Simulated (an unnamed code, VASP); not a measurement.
# Si4O7: VASP beside the unnamed code

```
Si O
1.0
     5.07998    0.00000    0.00000
     0.00000    5.07998    0.00000
     0.00000    0.00000    7.09148
Si O
4 7
Direct
  0.29443 0.29443 0.00000
  0.20557 0.79443 0.25000
  0.70557 0.70557 0.50000
  0.79443 0.20557 0.75000
  0.40537 0.74096 0.42483
  0.75904 0.90537 0.67483
  0.59463 0.25904 0.92483
  0.74096 0.40537 0.57517
  0.93627 0.61574 0.31132
  0.25904 0.59463 0.07517
  0.09463 0.24096 0.82517
```

Change from the starting cell: O vacancy; atom 9 moved -0.125 of the way to it and -0.675 Å across, host rigid.

Alike in both runs: task single point; functional PBE; k mesh 4 × 4 × 4; occupations gaussian, width 0.05 eV; no spin polarisation.

|  | VASP | unnamed code |
| --- | --- | --- |
| version | VASP 6.6.1 | unnamed code |
| potentials or method | VASP PAW PBE potentials, release 64 (Si, O) | scalar-relativistic, plane waves, PAW |
| plane-wave cutoff (eV) | 520 | 420 |
| valence electrons in the cell | 58 | 58 |

```csv
,VASP,unnamed code,unnamed code less VASP
gap on the k mesh at the Fermi level (eV),2.38,2.39,+0.010
least direct gap on the mesh (eV),2.44,2.45,+0.009
pressure (GPa),-1.7,-1.8,-0.09
"traceless stress, the component that is largest in VASP (GPa)",-2.82,-2.79,+0.024
rms of the force components (eV/Å),1.214,1.213,-0.0009
```

Atom by atom the forces differ by 0.016 eV/Å (rms over components). The functional is the same, so the differences come from potentials, cutoffs and numerics.

Cost of the runs:

|  | VASP | unnamed code |
| --- | --- | --- |
| wall time | not given | 6.1 s |
| run on | 1 core | 4 threads |
| processor | AMD EPYC 9R14 (Zen 4) | Intel Xeon Platinum 8488C (Sapphire Rapids) |
| launch command | `mpirun -np 1 vasp_std > vasp.out` | `dft run input.yaml --threads 4 --pin off --max-ram 8192MiB --backend cpu --events-out ev --progress --plain --runs-dir out` |

Each time is that of a single run on a host shared with other jobs, which can slow it. A time includes anything else that the run computed. The unnamed code was a development build.
